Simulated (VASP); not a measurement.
# Al16SeN15 (a cell with a defect) in VASP: a series of runs, part 2 of 2

VASP 6.6.1.

## (4) Relaxation of the atoms, PBE

Input file INCAR:

```
PREC     = Accurate       # precision mode
ENCUT    = 520            # plane-wave cutoff, eV
EDIFF    = 1E-7           # SCF threshold, eV
ISMEAR   = 0              # smearing method
SIGMA    = 0.01           # smearing width, eV
LREAL    = Auto         
LASPH    = True           # aspherical terms in the spheres
NELM     = 120            # most SCF steps
ALGO     = Normal         # electronic algorithm
ISIF     = 2              # what is computed and relaxed
LWAVE    = False          # write WAVECAR
LCHARG   = False          # write CHGCAR
GGA      = PE             # functional
IBRION   = 2              # ionic algorithm
NSW      = 100            # ionic steps
EDIFFG   = -0.03          # ionic threshold
NELECT   = 130.0        
GGA_COMPAT= False        
NELMIN   = 4
```

Input file KPOINTS:

```
Automatic mesh
0
Gamma
  1 1 1
  0.25 0.25 0.25
```

Input file POSCAR:

```
Al16SeN15
1.0
    6.2595139100      0.0000000600      0.0000000000
   -3.1297570100      5.4208980300      0.0000000000
    0.0000000000      0.0000000000     10.0348065900
Al N Se
16 15 1
Direct
    0.3333333300      0.1666666700      0.2496176900
    0.1666666700      0.3333333300      0.4996176900
    0.3333333300      0.1666666700      0.7496176900
    0.1666666700      0.3333333300      0.9996176900
    0.3333333300      0.6666666700      0.2496176900
    0.1666666700      0.8333333300      0.4996176900
    0.3333333300      0.6666666700      0.7496176900
    0.1666666700      0.8333333300      0.9996176900
    0.8333333300      0.1666666700      0.2496176900
    0.6666666700      0.3333333300      0.4996176900
    0.8333333300      0.1666666700      0.7496176900
    0.6666666700      0.3333333300      0.9996176900
    0.8333333300      0.6666666700      0.2496176900
    0.6666666700      0.8333333300      0.4996176900
    0.8333333300      0.6666666700      0.7496176900
    0.6666666700      0.8333333300      0.9996176900
    0.3333333300      0.1666666700      0.4403823100
    0.1666666700      0.3333333300      0.1903823100
    0.3333333300      0.1666666700      0.9403823100
    0.1666666700      0.3333333300      0.6903823100
    0.3333333300      0.6666666700      0.4403823100
    0.1666666700      0.8333333300      0.1903823100
    0.3333333300      0.6666666700      0.9403823100
    0.1666666700      0.8333333300      0.6903823100
    0.8333333300      0.1666666700      0.4403823100
    0.6666666700      0.3333333300      0.1903823100
    0.8333333300      0.1666666700      0.9403823100
    0.6666666700      0.3333333300      0.6903823100
    0.6666666700      0.8333333300      0.1903823100
    0.8333333300      0.6666666700      0.9403823100
    0.6666666700      0.8333333300      0.6903823100
    0.8333333300      0.6666666700      0.4403823100
```

Command:

```bash
$ cat potpaw_PBE.64/Al/POTCAR potpaw_PBE.64/N/POTCAR potpaw_PBE.64/Se/POTCAR > POTCAR
$ mpirun -np 1 vasp_std > vasp.out
```

Run time: 30 min. Hardware: 1 thread of Intel Xeon 8259CL, shared host; peak memory 0.49 GiB.

Results (log left out):

```
Free energy                  : -220.8429 eV
Energy gained by relaxing    : 305.3 meV/atom
Ionic steps                  : 17
Largest force after relaxing : 0.023 eV/Å
```

Forces in eV/Å, atoms in the order of the input:
```
Al   0.001 -0.001  0.010
Al   0.000  0.000  0.002
Al  -0.007  0.004 -0.003
Al   0.000  0.000  0.023
Al   0.000  0.001  0.010
Al  -0.008 -0.004 -0.002
Al   0.000 -0.008 -0.003
Al   0.012  0.007 -0.004
Al  -0.001 -0.001  0.010
Al   0.000  0.009 -0.002
Al   0.007  0.004 -0.003
Al   0.000 -0.014 -0.004
Al   0.000  0.000 -0.014
Al   0.008 -0.004 -0.002
Al   0.000  0.000  0.003
Al  -0.012  0.007 -0.004
N   -0.005  0.003 -0.002
N    0.000  0.000  0.012
N   -0.005  0.003 -0.002
N    0.000  0.000 -0.013
N    0.000 -0.006 -0.002
N    0.003  0.002 -0.005
N    0.000 -0.005 -0.002
N    0.005  0.003 -0.001
N    0.005  0.003 -0.002
N    0.000 -0.003 -0.005
N    0.005  0.003 -0.002
N    0.000 -0.005 -0.001
N   -0.003  0.002 -0.005
N    0.000  0.000  0.006
N   -0.005  0.003 -0.001
Se   0.000  0.000  0.002
```

The path:
```
step  energy change (eV)  largest force (eV/Å)  pressure (GPa)
   1              0.0000               12.0738           19.90
   2             -6.6964                5.8004           18.73
   3             -8.1250                3.2590           16.49
   4             -8.1817                3.4266           16.72
   5             -9.1886                2.1359           16.79
   6             -9.4550                0.9850           16.51
   7             -9.6567                0.7395           16.15
   8             -9.6587                0.7225           16.17
   9             -9.7371                0.3605           16.06
  10             -9.7434                0.4424           16.03
  11             -9.7611                0.1948           16.08
  12             -9.7614                0.1909           16.08
  13             -9.7667                0.0806           16.06
  14             -9.7669                0.0782           16.05
  15             -9.7684                0.0509           16.05
  16             -9.7685                0.0475           16.05
  17             -9.7689                0.0231           16.05
```

Final structure:
```
Al N Se
1.0
     6.25951    0.00000    0.00000
    -3.12976    5.42090    0.00000
     0.00000    0.00000   10.03481
Al N Se
16 15 1
Direct
  0.33258 0.16742 0.24669
  0.16667 0.33333 0.49381
  0.33280 0.16720 0.75243
  0.16667 0.33333 0.99953
  0.33258 0.66516 0.24669
  0.24221 0.87111 0.51902
  0.33280 0.66559 0.75243
  0.17218 0.83609 0.99429
  0.83484 0.16742 0.24669
  0.62889 0.25779 0.51902
  0.83441 0.16720 0.75243
  0.66391 0.32782 0.99429
  0.83333 0.66667 0.21318
  0.62889 0.87111 0.51902
  0.83333 0.66667 0.75802
  0.66391 0.83609 0.99429
  0.32672 0.17328 0.43027
  0.16667 0.33333 0.18419
  0.33143 0.16857 0.93963
  0.16667 0.33333 0.68804
  0.32672 0.65344 0.43027
  0.17416 0.83708 0.18091
  0.33143 0.66286 0.93963
  0.16044 0.83022 0.70684
  0.84656 0.17328 0.43027
  0.66292 0.32584 0.18091
  0.83714 0.16857 0.93963
  0.66978 0.33956 0.70684
  0.66292 0.83708 0.18091
  0.83333 0.66667 0.94885
  0.66978 0.83022 0.70684
  0.83333 0.66667 0.44412
```

Levels at points of the mesh, in eV from the Fermi level:
```tsv
k point	band 63	band 64	band 65	band 66	band 67	band 68
(0.25, 0.25, 0.25)	-3.59	-3.19	-0.06	1.98	2.23	2.53
```

Caveat: the k points lie up to 1.16 Å⁻¹ apart, too coarse for converged energies, forces and pressures; the cell carries a net charge on a neutralising background, which shifts energy and pressure; the cell is charged against a uniform background, so pressure and absolute levels hang on convention.
